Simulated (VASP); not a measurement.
Here is a VASP 6.6.1 calculation.

File INCAR:

```
SYSTEM = Al9H
PREC = Accurate ; ENCUT = 520
EDIFF = 1E-7 ; ISMEAR = 0
SIGMA = 0.1 ; LREAL = .False.
LASPH = .True. ; NELM = 100
ALGO = Normal ; ISIF = 2
LWAVE = .False. ; LCHARG = .True.
LDIPOL = .True. ; IDIPOL = 3
DIPOL = 0.5 0.5 0.321 ; GGA = PE
LELF = .True. ; LVHAR = .True.
LVACPOTAV = .True. ; NBANDS = 25
```

File KPOINTS:

```
regular mesh
0
Gamma
  9 3 1
  0 0 0
```

POSCAR

```
Al9H
1.0
    2.8543223330      0.0000000000      0.0000000000
   -1.4271611665      9.7033329366      0.0000000000
    0.0000000000      0.0000000000     21.7902708969
Al H
9 1
Direct
    0.5324485604      0.0648971207      0.1835681630
    0.6709687938      0.3419375876      0.2292758741
    0.2986728405      0.5973456810      0.2384174163
    0.9263768872      0.8527537744      0.2475589585
    0.0639738222      0.1277383808      0.2937147080
    0.1995905480      0.4042696935      0.3452583266
    0.8288544886      0.6597110299      0.3524478004
    0.4526361687      0.9111292155      0.3607640453
    0.5925232094      0.1814597089      0.4034034702
    1.2175232094      0.8064597089      0.5534704435
```

Potentials or basis: VASP PAW PBE potentials, release 64 (Al, H).

Command:

```bash
$ cat potpaw_PBE.64/Al/POTCAR potpaw_PBE.64/H/POTCAR > POTCAR
$ mpirun -np 1 vasp_std > vasp.out
```

Question: What does it give for the band gap on the k mesh?

Answer: Zero (bands 14 and 15 overlap by 1.14 eV).

Question: Predict the largest force.

Answer: 0.266 eV/Å.

Forces in eV/Å, atoms in the order of the input:
```
Al   0.009  0.178  0.111
Al   0.002  0.069 -0.017
Al  -0.006  0.001  0.009
Al  -0.005 -0.175 -0.201
Al  -0.004  0.022 -0.027
Al   0.014  0.091  0.047
Al   0.002 -0.111  0.034
Al  -0.001 -0.034  0.136
Al  -0.013 -0.048 -0.014
H    0.001  0.006 -0.079
```

Run time: the PBE single point behind this (10 atoms in its input) took 4.6 min (wall time) on one MPI rank of AMD EPYC 9R45 (Zen 5). The host was shared with other jobs.
